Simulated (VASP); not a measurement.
# B3W (P1) in VASP: single point with PBE

Aim: the single point of B3W with PBE.

Everything below comes from runs of VASP 6.6.1. Logs are shortened: lines on timing, memory, paths and dates and some standing lists are left out, and cuts for length are marked.

### 1 The cell of the first run

The typed cell holds 8 atoms: a = 4.113 Å, b = 4.201 Å, c = 4.427 Å, α = 107.46°, β = 103.80°, γ = 90.59°.

### 2 Single point, PBE

Contents of INCAR:

```
SYSTEM = B3W
PREC = Accurate ; ENCUT = 500
EDIFF = 1E-6 ; ISMEAR = 0
SIGMA = 0.1 ; LREAL = .FALSE.
LASPH = .TRUE. ; NELM = 120
ALGO = Normal ; ISIF = 2
LWAVE = .FALSE. ; LCHARG = .FALSE.
GGA = PE ; NBANDS = 33
GGA_COMPAT = .FALSE.
```

Contents of KPOINTS:

```
regular mesh
0
G
  4 4 4
  0 0 0
```

Contents of POSCAR:

```
B3W
1.0
    4.1127986389      0.0000000000      0.0000000000
   -0.0432570374      4.2005360914      0.0000000000
   -1.0558713660     -1.3390662792      4.0853991749
B W
6 2
Direct
    0.1977085143      0.6030684914      0.0993388211
    0.7509357803      0.6059674997      0.1046619347
    0.3784326183      0.9770668538      0.6672781139
    0.4696205676      0.9097418909      0.0658033293
    0.0661733130      0.6257443134      0.4650024631
    0.1189916451      0.2972457223      0.6376586979
    0.9407029282      0.0746251413      0.9617574953
    0.5774346333      0.4065400872      0.4984991449
```

Potentials or basis: VASP PAW PBE potentials, release 64 (B, W_sv).

Started as:

```
$ cat potpaw_PBE.64/B/POTCAR potpaw_PBE.64/W_sv/POTCAR > POTCAR
$ mpirun -np 1 vasp_std > vasp.out
```

OUTCAR:

```text
SYSTEM = B3W
   PREC = Accurate
   ENCUT = 500
   EDIFF = 1E-6
   ISMEAR = 0
   LREAL = .FALSE.
   LASPH = .TRUE.
   NELM = 120
   ISIF = 2
   GGA = PE

 ion  position               nearest neighbor table
   1  0.198  0.603  0.099-   4 1.76   5 1.80   2 1.84   6 2.01   7 2.29   8 2.41   7 2.42
   2  0.751  0.606  0.105-   4 1.75   5 1.78   1 1.84   7 2.33   8 2.39   7 2.42   8 2.48
   3  0.378  0.977  0.667-   6 1.74   5 1.80   4 1.82   7 2.33   8 2.36   7 2.43   8 2.50
   4  0.470  0.910  0.066-   2 1.75   1 1.76   3 1.82   7 2.24   7 2.27   8 2.32
   5  0.066  0.626  0.465-   6 1.76   2 1.78   1 1.80   3 1.80   8 2.26   8 2.29   7 2.59   7 2.63

   6  0.119  0.297  0.638-   3 1.74   5 1.76   1 2.01   7 2.18   8 2.20   8 2.26   7 2.76
   7  0.941  0.075  0.962-   6 2.18   4 2.24   4 2.27   1 2.29   2 2.33   3 2.33   2 2.42   1 2.42
                             3 2.43   5 2.59   5 2.63   6 2.76   8 2.95   8 3.05   8 3.07   8 3.09
   8  0.577  0.407  0.498-   6 2.20   6 2.26   5 2.26   5 2.29   4 2.32   3 2.36   2 2.39   1 2.41
                             2 2.48   3 2.50   7 2.95   7 3.05   7 3.07   7 3.09

  LATTYP: Found a triclinic cell.
 ALAT       =     5.1075022420
 B/A-ratio  =     0.8224683253
 C/A-ratio  =     0.8052465656
 COS(alpha) =     0.0102974342
 COS(beta)  =     0.2151988098
 COS(gamma) =     0.5624346625

  Lattice vectors:

 A1 = (  -1.0991284034,   2.8614698122,   4.0853991749)
 A2 = (  -0.0432570374,   4.2005360914,   0.0000000000)
 A3 = (  -4.1127986389,   0.0000000000,   0.0000000000)

Analysis of symmetry for initial positions (statically):
=====================================================================
 Subroutine PRICEL returns:
 Original cell was already a primitive cell.

 Routine SETGRP: Setting up the symmetry group for a
 triclinic supercell.

 Subroutine GETGRP returns: Found  1 space group operations
 (whereof  1 operations were pure point group operations)
 out of a pool of  2 trial point group operations.

The static configuration has the point symmetry C_1 .

Analysis of symmetry for dynamics (positions and initial velocities):
=====================================================================
 Subroutine PRICEL returns:
 Original cell was already a primitive cell.

 Routine SETGRP: Setting up the symmetry group for a
 triclinic supercell.

 Subroutine GETGRP returns: Found  1 space group operations
 (whereof  1 operations were pure point group operations)
 out of a pool of  2 trial point group operations.

The dynamic configuration has the point symmetry C_1 .

 Subroutine INISYM returns: Found  1 space group operations
 (whereof  1 operations are pure point group operations),
 and found     1 'primitive' translations

----------------------------------------------------------------------------------------

                                     Primitive cell

  volume of cell :      70.5792

  direct lattice vectors                    reciprocal lattice vectors
     4.112798639  0.000000000  0.000000000     0.243143438  0.002503886  0.063661114
    -0.043257037  4.200536091  0.000000000     0.000000000  0.238064851  0.078030224
    -1.055871366 -1.339066279  4.085399175     0.000000000  0.000000000  0.244774123

  length of vectors
     4.112798639  4.200758816  4.427013583     0.251351822  0.250526624  0.244774123

  position of ions in fractional coordinates (direct lattice)
     0.197708514  0.603068491  0.099338821
     0.750935780  0.605967500  0.104661935
     0.378432618  0.977066854  0.667278114
     0.469620568  0.909741891  0.065803329
     0.066173313  0.625744313  0.465002463
     0.118991645  0.297245722  0.637658698
     0.940702928  0.074625141  0.961757495
     0.577434633  0.406540087  0.498499145

  ion indices of the primitive-cell ions
   primitive index   ion index
                 1           1
                 2           2
                 3           3
                 4           4
                 5           5
                 6           6
                 7           7
                 8           8

----------------------------------------------------------------------------------------

 KPOINTS: regular mesh

Automatic generation of k-mesh.
 Grid dimensions read from file:
 generate k-points for:    4    4    4

 Generating k-lattice:

  Cartesian coordinates                     Fractional coordinates (reciprocal lattice)
     0.060785859  0.000625972  0.015915279     0.250000000 -0.000000000  0.000000000
     0.000000000  0.059516213  0.019507556     0.000000000  0.250000000  0.000000000
     0.000000000  0.000000000  0.061193531     0.000000000  0.000000000  0.250000000

  Length of vectors
     0.062837955  0.062631656  0.061193531

  Shift w.r.t. Gamma in fractional coordinates (k-lattice)
     0.000000000  0.000000000  0.000000000

 Subroutine IBZKPT returns following result:
 ===========================================

 Found     36 irreducible k-points:

 Following reciprocal coordinates:
            Coordinates               Weight
  0.000000  0.000000  0.000000      1.000000
  0.250000 -0.000000  0.000000      2.000000
  0.500000 -0.000000  0.000000      1.000000
  0.000000  0.250000  0.000000      2.000000
  0.250000  0.250000  0.000000      2.000000
  0.500000  0.250000  0.000000      2.000000
[... 16 lines left out ...]
  0.000000 -0.250000  0.250000      2.000000
  0.250000 -0.250000  0.250000      2.000000
 [... further k-points ...]
   k-points           NKPTS =     36   k-points in BZ     NKDIM =     36   number of bands    NBANDS=     33
   number of dos      NEDOS =    301   number of ions     NIONS =      8
   total plane-waves  NPLWV =  30720
   dimension x,y,z NGX =    30 NGY =   32 NGZ =   32
   dimension x,y,z NGXF=    60 NGYF=   64 NGZF=   64
   ions per type =               6   2
   NGX,Y,Z   is equivalent  to a cutoff of  12.13, 12.66, 12.02 a.u.
   NGXF,Y,Z  is equivalent  to a cutoff of  24.25, 25.33, 24.03 a.u.
 SYSTEM =  B3W
   PREC   = accura    normal or accurate (medium, high low for compatibility)
   ISTART =      0    job   : 0-new  1-cont  2-samecut
   ICHARG =      2    charge: 1-file 2-atom 10-const
   ISPIN  =      1    spin polarized calculation?
   LNONCOLLINEAR =      F non collinear calculations
   LSORBIT =      F    spin-orbit coupling
   LASPH  =      T    aspherical Exc in radial PAW
   ENCUT  =  500.0 eV  36.75 Ry    6.06 a.u.   7.50  7.66  8.07*2*pi/ulx,y,z
   NELM   =    120;   NELMIN=  2; NELMDL= -5     # of ELM steps
   EDIFF  = 0.1E-05   stopping-criterion for ELM
   LREAL  =      F    real-space projection
   EDIFFG = 0.1E-04   stopping-criterion for IOM
   NSW    =      0    number of steps for IOM
   IBRION =     -1    ionic relax: 0-MD 1-quasi-New 2-CG
   NFREE  =      0    steps in history (QN), initial steepest desc. (CG)
   ISIF   =      2    stress and relaxation
   ISYM   =      2    0-nonsym 1-usesym 2-fastsym
   POTIM  = 0.5000    time-step for ionic-motion
   TEBEG  =    0.0;   TEEND  =   0.0 temperature during run
   PSTRESS=    0.0 pullay stress
   NELECT =      46.0000    total number of electrons
   NUPDOWN=      -1.0000    fix difference up-down
   EMIN   =  10.00;   EMAX   =-10.00  energy-range for DOS
   EFERMI =   0.00;   METHOD = LEGACY
   ISMEAR =     0;   SIGMA  =   0.10  broadening in eV -4-tet -1-fermi 0-gaus
   EFERMI_NEDOS =   21; number of points for ismear=-14 and -15
   IALGO  =     38    algorithm
   IMIX   =      4    mixing-type and parameters
     AMIX     =   0.40;   BMIX     =  1.00
     AMIX_MAG =   1.60;   BMIX_MAG =  1.00
  volume/ion in A,a.u.               =       8.82        59.54
  Fermi-wavevector in a.u.,A,eV,Ry     =   1.419390  2.682259 27.411240  2.014669
  Thomas-Fermi vector in A             =   2.540416
   LORBIT       =      0    0 simple, 1 ext, 2 COOP (PROOUT), +10 PAW based schemes
   GGA     = PE    functional components
   LHFCALC =     F    Hartree Fock is set to
   AEXX    =    0.0000 exact exchange contribution
   IVDW    =     0    specifies the selected vdW correction
   LEPSILON=     F    determine dielectric tensor
   LRPA    =     F    only Hartree local field effects (RPA)
 non-spin polarized calculation
 Gauss-broadening in eV      SIGMA  =   0.10
  energy-cutoff  :      500.00
  volume of cell :       70.58
 maximum number of plane-waves:      1807
 NGX is ok and might be reduce to    30

 number of electron      46.0000003 magnetization

 Free energy of the ion-electron system (eV)
  ---------------------------------------------------
  ext. energy  EPLUGINS =         0.00000000
  ---------------------------------------------------
  free energy    TOTEN  =       -65.76447637 eV

  energy without entropy =      -65.75954489  energy(sigma->0) =      -65.76201063

 E-fermi :   9.6099     XC(G=0): -12.9283

 val. band max:        9.5505551131   @ k =   0.2500   0.5000   0.0000
 cond. band min:       9.6112735859   @ k =   0.0000   0.5000   0.5000
 fundamental gap:      0.0607184728
 Fermi energy:         9.6098668836

 k-point     1 :       0.0000    0.0000    0.0000
  band No.  band energies     occupation
      1     -64.9274      2.00000
      2     -64.5585      2.00000
      3     -29.2753      2.00000
      4     -29.2162      2.00000
      5     -29.2078      2.00000
      6     -28.9116      2.00000
[... 25 lines left out ...]
     32      16.0825      0.00000
     33      16.2305      0.00000

 k-point     2 :       0.2500   -0.0000    0.0000
  band No.  band energies     occupation
      1     -64.9271      2.00000
      2     -64.5587      2.00000
      3     -29.2674      2.00000
      4     -29.2201      2.00000
      5     -29.1969      2.00000
      6     -28.9290      2.00000
[... 25 lines left out ...]
     32      15.9293      0.00000
     33      16.7006      0.00000
[... 754 lines left out ...]
     32      15.5967      0.00000
     33      16.2698      0.00000

 k-point    24 :       0.2500   -0.2500    0.2500
  band No.  band energies     occupation
      1     -64.9267      2.00000
      2     -64.5590      2.00000
      3     -29.2868      2.00000
      4     -29.2250      2.00000
      5     -29.1870      2.00000
      6     -28.9332      2.00000
[... 25 lines left out ...]
     32      15.5853      0.00000
     33      15.8862      0.00000

 [... further k-points ...]
[... 5 lines left out ...]
  --------------------------------------------------------------------------------------
  -------------------------------------------------------------------------------------
  Total        0.2830490     -0.1545617      0.1733295      0.0577842     -0.2209216     -0.1029873
  in kB        6.4253319     -3.5086152      3.9346531      1.3117267     -5.0150135     -2.3378557
  external PRESSURE =       2.2837899 kB  Pullay stress =       0.0000000 kB

 VOLUME and BASIS-vectors are now :
 -----------------------------------------------------------------------------
  energy-cutoff  :      500.00
  volume of cell :       70.58
      direct lattice vectors                 reciprocal lattice vectors
     4.112798639  0.000000000  0.000000000     0.243143438  0.002503886  0.063661114
    -0.043257037  4.200536091  0.000000000     0.000000000  0.238064851  0.078030224
    -1.055871366 -1.339066279  4.085399175     0.000000000  0.000000000  0.244774123

 POSITION                                       TOTAL-FORCE (eV/Angst)
 -----------------------------------------------------------------------------------
      0.68216      2.40019      0.40584        -0.003555     -0.006639     -0.017982
      2.95173      2.40524      0.42759         0.009632      0.044158     -0.033435
      0.80959      3.21067      2.72610         0.013781      0.012583      0.062916
      1.82262      3.73329      0.26883         0.013014      0.006251     -0.050399
     -0.24589      2.00579      1.89972         0.020118      0.016000     -0.047244
     -0.19675      0.39472      2.60509         0.048118     -0.007846     -0.022617
      2.85020     -0.97439      3.92916        -0.006895      0.057756      0.037985
      1.83094      1.04016      2.03657        -0.094214     -0.122264      0.070776
 -----------------------------------------------------------------------------------
    total drift:                                0.000247      0.000029      0.000093

  FREE ENERGIE OF THE ION-ELECTRON SYSTEM (eV)
  ---------------------------------------------------
  free  energy   TOTEN  =       -65.7644763721 eV

  energy  without entropy=      -65.7595448860  energy(sigma->0) =      -65.76201063
```

Wall time 52 s (1 thread of Intel Xeon (Emerald Rapids), shared host); peak memory 0.22 GiB.

Results:

* Free energy: -65.7645 eV
* Pressure: 0.2 GPa
* Largest force: 0.170 eV/Å
* Band gap on the k mesh: zero (bands 23 and 24 overlap by 1.04 eV)

Forces in eV/Å, atoms in the order of the input:
```
B   -0.004 -0.007 -0.018
B    0.010  0.044 -0.033
B    0.014  0.013  0.063
B    0.013  0.006 -0.050
B    0.020  0.016 -0.047
B    0.048 -0.008 -0.023
W   -0.007  0.058  0.038
W   -0.094 -0.122  0.071
```

Stress tensor (GPa, compression positive):
```
 0.64  0.13 -0.23
 0.13 -0.35 -0.50
-0.23 -0.50  0.39
```

Caveat: the k points lie up to 0.39 Å⁻¹ apart, too coarse for converged energies and pressures of a metal; spin-orbit coupling is left out, which moves the levels of the heavy elements.

The gap in the log of VASP goes by the Fermi energy; the results here count the filled bands.